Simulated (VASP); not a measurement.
# MnO (Fm-3m) in VASP: single point with PBE

Aim: the single point of MnO with PBE.

Program: VASP 6.6.1. These are calculated values, not measurements. Logs are shortened: lines on timing, memory, paths and dates and some standing lists are left out, and cuts for length are marked.

### Step 1. The cell of the first run

It takes space group Fm-3m (No. 225, cubic). The conventional cell has a = 4.444 Å, b = 4.444 Å, c = 4.444 Å, α = 90.00°, β = 90.00°, γ = 90.00°. Within 2.9 Å of Mn (site symmetry m-3m) lie 6 O at 2.22 Å. O (site symmetry m-3m) has 6 Mn at 2.22 Å within 2.9 Å.

### Step 2. Single point, PBE, collinear spin, ferromagnetic start

Contents of INCAR:

```
PREC = Accurate
ENCUT = 600
EDIFF = 1E-6
ISMEAR = 0
SIGMA = 0.1
LREAL = False
LASPH = True
NELM = 200
ALGO = Normal
ISIF = 2
LWAVE = False
LCHARG = False
ISPIN = 2
MAGMOM = 4 0
LORBIT = 11
LMAXMIX = 4
GGA = PE
NBANDS = 20
GGA_COMPAT = False
```

Contents of KPOINTS:

```
regular mesh
0
Gamma
  8 8 8
```

Contents of POSCAR:

```
MnO
1.0
    0.0000000000      2.2220000000      2.2220000000
    2.2220000000      0.0000000000      2.2220000000
    2.2220000000      2.2220000000      0.0000000000
Mn O
1 1
Direct
    0.0000000000      0.0000000000      0.0000000000
    0.5000000000      0.5000000000      0.5000000000
```

Potentials or basis: VASP PAW PBE potentials, release 64 (Mn_pv, O).

On the command line:

```sh
> cat potpaw_PBE.64/Mn_pv/POTCAR potpaw_PBE.64/O/POTCAR > POTCAR
> mpirun -np 1 vasp_std > vasp.out
```

OUTCAR:

```text
PREC = Accurate
   ENCUT = 600
   EDIFF = 1E-6
   ISMEAR = 0
   LREAL = False
   LASPH = True
   NELM = 200
   ISIF = 2
   ISPIN = 2
   LORBIT = 11
   GGA = PE

 ion  position               nearest neighbor table
   1  0.000  0.000  0.000-   2 2.22   2 2.22   2 2.22   2 2.22   2 2.22   2 2.22
   2  0.500  0.500  0.500-   1 2.22   1 2.22   1 2.22   1 2.22   1 2.22   1 2.22

  LATTYP: Found a face centered cubic cell.
 ALAT       =     4.4440000000

  Lattice vectors:

 A1 = (   0.0000000000,   2.2220000000,   2.2220000000)
 A2 = (   2.2220000000,   0.0000000000,   2.2220000000)
 A3 = (   2.2220000000,   2.2220000000,   0.0000000000)

Analysis of symmetry for initial positions (statically):
=====================================================================
 Subroutine PRICEL returns:
 Original cell was already a primitive cell.

 Routine SETGRP: Setting up the symmetry group for a
 face centered cubic supercell.

 Subroutine GETGRP returns: Found 48 space group operations
 (whereof 48 operations were pure point group operations)
 out of a pool of 48 trial point group operations.

The static configuration has the point symmetry O_h .

Analysis of symmetry for dynamics (positions and initial velocities):
=====================================================================
 Subroutine PRICEL returns:
 Original cell was already a primitive cell.

 Routine SETGRP: Setting up the symmetry group for a
 face centered cubic supercell.

 Subroutine GETGRP returns: Found 48 space group operations
 (whereof 48 operations were pure point group operations)
 out of a pool of 48 trial point group operations.

The dynamic configuration has the point symmetry O_h .

Analysis of structural, dynamic, and magnetic symmetry:
=====================================================================
 Subroutine PRICEL returns:
 Original cell was already a primitive cell.

 Routine SETGRP: Setting up the symmetry group for a
 face centered cubic supercell.

 Subroutine GETGRP returns: Found 48 space group operations
 (whereof 48 operations were pure point group operations)
 out of a pool of 48 trial point group operations.

The overall configuration has the point symmetry O_h .

 Subroutine INISYM returns: Found 48 space group operations
 (whereof 48 operations are pure point group operations),
 and found     1 'primitive' translations

----------------------------------------------------------------------------------------

                                     Primitive cell

  volume of cell :      21.9413

  direct lattice vectors                    reciprocal lattice vectors
     0.000000000  2.222000000  2.222000000    -0.225022502  0.225022502  0.225022502
     2.222000000  0.000000000  2.222000000     0.225022502 -0.225022502  0.225022502
     2.222000000  2.222000000  0.000000000     0.225022502  0.225022502 -0.225022502

  length of vectors
     3.142382536  3.142382536  3.142382536     0.389750407  0.389750407  0.389750407

  position of ions in fractional coordinates (direct lattice)
     0.000000000  0.000000000  0.000000000
     0.500000000  0.500000000  0.500000000

  ion indices of the primitive-cell ions
   primitive index   ion index
                 1           1
                 2           2

----------------------------------------------------------------------------------------

 KPOINTS: regular mesh

Automatic generation of k-mesh.
 Grid dimensions read from file:
 generate k-points for:    8    8    8

 Generating k-lattice:

  Cartesian coordinates                     Fractional coordinates (reciprocal lattice)
    -0.028127813  0.028127813  0.028127813     0.125000000  0.000000000  0.000000000
     0.028127813 -0.028127813  0.028127813     0.000000000  0.125000000  0.000000000
     0.028127813  0.028127813 -0.028127813     0.000000000  0.000000000  0.125000000

  Length of vectors
     0.048718801  0.048718801  0.048718801

  Shift w.r.t. Gamma in fractional coordinates (k-lattice)
     0.000000000  0.000000000  0.000000000

 Subroutine IBZKPT returns following result:
 ===========================================

 Found     29 irreducible k-points:

 Following reciprocal coordinates:
            Coordinates               Weight
  0.000000  0.000000  0.000000      1.000000
  0.125000  0.000000  0.000000      8.000000
  0.250000  0.000000  0.000000      8.000000
  0.375000  0.000000  0.000000      8.000000
  0.500000  0.000000  0.000000      4.000000
  0.125000  0.125000  0.000000      6.000000
[... 16 lines left out ...]
  0.500000  0.250000  0.125000     48.000000
 -0.375000  0.250000  0.125000     24.000000
 [... further k-points ...]
   k-points           NKPTS =     29   k-points in BZ     NKDIM =     29   number of bands    NBANDS=     20
   number of dos      NEDOS =    301   number of ions     NIONS =      2
   total plane-waves  NPLWV =  21952
   dimension x,y,z NGX =    28 NGY =   28 NGZ =   28
   dimension x,y,z NGXF=    56 NGYF=   56 NGZF=   56
   ions per type =               1   1
   NGX,Y,Z   is equivalent  to a cutoff of  14.81, 14.81, 14.81 a.u.
   NGXF,Y,Z  is equivalent  to a cutoff of  29.63, 29.63, 29.63 a.u.
 SYSTEM =  unknown system
   PREC   = accura    normal or accurate (medium, high low for compatibility)
   ISTART =      0    job   : 0-new  1-cont  2-samecut
   ICHARG =      2    charge: 1-file 2-atom 10-const
   ISPIN  =      2    spin polarized calculation?
   LNONCOLLINEAR =      F non collinear calculations
   LSORBIT =      F    spin-orbit coupling
   LASPH  =      T    aspherical Exc in radial PAW
   ENCUT  =  600.0 eV  44.10 Ry    6.64 a.u.   6.28  6.28  6.28*2*pi/ulx,y,z
   NELM   =    200;   NELMIN=  2; NELMDL= -5     # of ELM steps
   EDIFF  = 0.1E-05   stopping-criterion for ELM
   LREAL  =      F    real-space projection
   EDIFFG = 0.1E-04   stopping-criterion for IOM
   NSW    =      0    number of steps for IOM
   IBRION =     -1    ionic relax: 0-MD 1-quasi-New 2-CG
   NFREE  =      0    steps in history (QN), initial steepest desc. (CG)
   ISIF   =      2    stress and relaxation
   ISYM   =      2    0-nonsym 1-usesym 2-fastsym
   POTIM  = 0.5000    time-step for ionic-motion
   TEBEG  =    0.0;   TEEND  =   0.0 temperature during run
   PSTRESS=    0.0 pullay stress
   NELECT =      19.0000    total number of electrons
   NUPDOWN=      -1.0000    fix difference up-down
   EMIN   =  10.00;   EMAX   =-10.00  energy-range for DOS
   EFERMI =   0.00;   METHOD = LEGACY
   ISMEAR =     0;   SIGMA  =   0.10  broadening in eV -4-tet -1-fermi 0-gaus
   EFERMI_NEDOS =   21; number of points for ismear=-14 and -15
   IALGO  =     38    algorithm
   IMIX   =      4    mixing-type and parameters
     AMIX     =   0.40;   BMIX     =  1.00
     AMIX_MAG =   1.60;   BMIX_MAG =  1.00
  volume/ion in A,a.u.               =      10.97        74.03
  Fermi-wavevector in a.u.,A,eV,Ry     =   1.560410  2.948747 33.128533  2.434878
  Thomas-Fermi vector in A             =   2.663626
   LORBIT       =     11    0 simple, 1 ext, 2 COOP (PROOUT), +10 PAW based schemes
   GGA     = PE    functional components
   LHFCALC =     F    Hartree Fock is set to
   AEXX    =    0.0000 exact exchange contribution
   IVDW    =     0    specifies the selected vdW correction
   LEPSILON=     F    determine dielectric tensor
   LRPA    =     F    only Hartree local field effects (RPA)
 spin polarized calculation
 Gauss-broadening in eV      SIGMA  =   0.10
  energy-cutoff  :      600.00
  volume of cell :       21.94
 maximum number of plane-waves:       754
 NGX is ok and might be reduce to    28

 number of electron      18.9999998 magnetization       4.7895445

 Free energy of the ion-electron system (eV)
  ---------------------------------------------------
  ext. energy  EPLUGINS =         0.00000000
  ---------------------------------------------------
  free energy    TOTEN  =       -16.40695537 eV

  energy without entropy =      -16.40224513  energy(sigma->0) =      -16.40460025

 E-fermi :   7.5139     XC(G=0): -11.8669

 val. band max:        7.5135766975   @ k =  -0.3750   0.5000   0.1250
 cond. band min:       7.5286075134   @ k =   0.3750   0.2500   0.0000
 fundamental gap:      0.0150308159
 Fermi energy:         7.5138839303

 spin component 1

 k-point     1 :       0.0000    0.0000    0.0000
  band No.  band energies     occupation
      1     -42.8151      1.00000
      2     -42.8151      1.00000
      3     -42.8151      1.00000
      4     -12.7222      1.00000
      5       3.8062      1.00000
      6       3.8062      1.00000
[... 12 lines left out ...]
     19      27.2866      0.00000
     20      27.2866      0.00000

 k-point     2 :       0.1250    0.0000    0.0000
  band No.  band energies     occupation
      1     -42.8245      1.00000
      2     -42.8163      1.00000
      3     -42.8163      1.00000
      4     -12.5909      1.00000
      5       2.6062      1.00000
      6       3.0730      1.00000
[... 498 lines left out ...]
 k-point    24 :      -0.3750    0.2500    0.1250
  band No.  band energies     occupation
      1     -42.8697      1.00000
      2     -42.8395      1.00000
      3     -42.8289      1.00000
      4     -11.7050      1.00000
      5      -0.0498      1.00000
      6       1.2998      1.00000
[... 12 lines left out ...]
     19      31.1839      0.00000
     20      32.2627      0.00000

 [... further k-points ...]

 spin component 2

 k-point     1 :       0.0000    0.0000    0.0000
  band No.  band energies     occupation
      1     -38.1364      1.00000
      2     -38.1364      1.00000
      3     -38.1364      1.00000
      4     -12.2748      1.00000
      5       4.1977      1.00000
      6       4.1977      1.00000
[... 12 lines left out ...]
     19      29.6486      0.00000
     20      29.6486      0.00000

 k-point     2 :       0.1250    0.0000    0.0000
  band No.  band energies     occupation
      1     -38.1485      1.00000
      2     -38.1378      1.00000
      3     -38.1378      1.00000
      4     -12.1472      1.00000
      5       3.3169      1.00000
      6       3.9085      1.00000
[... 498 lines left out ...]
 k-point    24 :      -0.3750    0.2500    0.1250
  band No.  band energies     occupation
      1     -38.2060      1.00000
      2     -38.1666      1.00000
      3     -38.1532      1.00000
      4     -11.2877      1.00000
      5       0.8057      1.00000
      6       2.2680      1.00000
[... 12 lines left out ...]
     19      32.6048      0.00000
     20      32.9906      0.00000

 [... further k-points ...]
[... 5 lines left out ...]
  --------------------------------------------------------------------------------------
  -------------------------------------------------------------------------------------
  Total        0.0569931      0.0569931      0.0569931     -0.0000000      0.0000000     -0.0000000
  in kB        4.1617027      4.1617027      4.1617027     -0.0000000      0.0000000     -0.0000000
  external PRESSURE =       4.1617027 kB  Pullay stress =       0.0000000 kB

 VOLUME and BASIS-vectors are now :
 -----------------------------------------------------------------------------
  energy-cutoff  :      600.00
  volume of cell :       21.94
      direct lattice vectors                 reciprocal lattice vectors
     0.000000000  2.222000000  2.222000000    -0.225022502  0.225022502  0.225022502
     2.222000000  0.000000000  2.222000000     0.225022502 -0.225022502  0.225022502
     2.222000000  2.222000000  0.000000000     0.225022502  0.225022502 -0.225022502

 POSITION                                       TOTAL-FORCE (eV/Angst)
 -----------------------------------------------------------------------------------
      0.00000      0.00000      0.00000         0.000000      0.000000      0.000000
      2.22200      2.22200      2.22200        -0.000000     -0.000000     -0.000000
 -----------------------------------------------------------------------------------
    total drift:                                0.000000      0.000000      0.000000

  FREE ENERGIE OF THE ION-ELECTRON SYSTEM (eV)
  ---------------------------------------------------
  free  energy   TOTEN  =       -16.4069553723 eV

  energy  without entropy=      -16.4022451252  energy(sigma->0) =      -16.40460025

 total charge

# of ion       s       p       d       tot
------------------------------------------
    1        0.203   6.177   4.976  11.355
    2        1.558   3.418   0.000   4.975
--------------------------------------------------
tot          1.760   9.595   4.976  16.331

 magnetization (x)

# of ion       s       p       d       tot
------------------------------------------
    1        0.034   0.026   4.285   4.345
    2        0.030   0.174   0.000   0.205
--------------------------------------------------
tot          0.064   0.200   4.285   4.550
```

It took 51 s on 1 thread of Intel Xeon 8481C, shared host; peak memory 0.18 GiB.

What came out:

| Quantity | Value |
| --- | --- |
| Free energy | -16.4070 eV |
| Pressure | 0.4 GPa |
| Net moment | 4.79 μB per cell |
| Site moments | Mn +4.34; O +0.20 μB |
| Valence electrons inside the program's atomic spheres | Mn 11.36; O 4.97 |

Caveat: a cell with one magnetic atom can't hold antiferromagnetic order, which such compounds often take; semilocal functionals often make such compounds metallic where correlation or magnetic order opens a gap, which also shifts bond lengths.
